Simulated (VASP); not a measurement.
The system is MnGa3.

```
Ga Mn
1.0
     0.00000    3.17694    3.17694
     3.17694    0.00000    3.17694
     3.17694    3.17694    0.00000
Ga Mn
3 1
Direct
  0.25000 0.25000 0.25000
  0.75000 0.75000 0.75000
  0.50000 0.50000 0.50000
  0.00000 0.00000 0.00000
```

- Program: VASP 6.6.1
- Task: relaxation of cell and atoms
- Functional: PBEsol
- Potentials or basis: VASP PAW PBE potentials, release 64 (Ga_d, Mn_pv)
- Cutoff: 600 eV
- k mesh: 12 × 12 × 12
- Occupations: gaussian, width 0.1 eV
- Spin: no spin polarisation

At the start: pressure -9.9 GPa; volume 16.03 Å³/atom.

Where does the relaxation end?

Over 3 steps the energy falls by 64.7 meV/atom and the volume is 14.17 Å³/atom (-11.6 %); space group Fm-3m (No. 225, to 0.1 Å) before and after.

Step by step:
```
step  energy change (eV)  largest force (eV/Å)  pressure (GPa)  volume (Å³)
   1              0.0000                0.0000           -9.87        64.13
   2             -0.2478                0.0000            2.70        55.40
   3             -0.2586                0.0000            0.03        56.69
```

Final structure:
```yaml
crystal:
  lattice:
    - [0.00000, 3.04907, 3.04907]
    - [3.04907, 0.00000, 3.04907]
    - [3.04907, 3.04907, 0.00000]
  atoms:
    - { symbol: Ga, position: [0.25000, 0.25000, 0.25000] }
    - { symbol: Ga, position: [0.75000, 0.75000, 0.75000] }
    - { symbol: Ga, position: [0.50000, 0.50000, 0.50000] }
    - { symbol: Mn, position: [0.00000, 0.00000, 0.00000] }
```

Caveat: the PAW data sets were made with another functional, which shifts forces and pressure a little; the run has no spin polarisation.

Time and hardware: the PBEsol cell relaxation behind this (4 atoms in its input) took 6.2 min of wall time on one MPI rank of Intel Xeon Platinum 8488C (Sapphire Rapids). Launch command: `mpirun -np 1 vasp_std > vasp.out`. The host was shared with other jobs, which can slow a run.
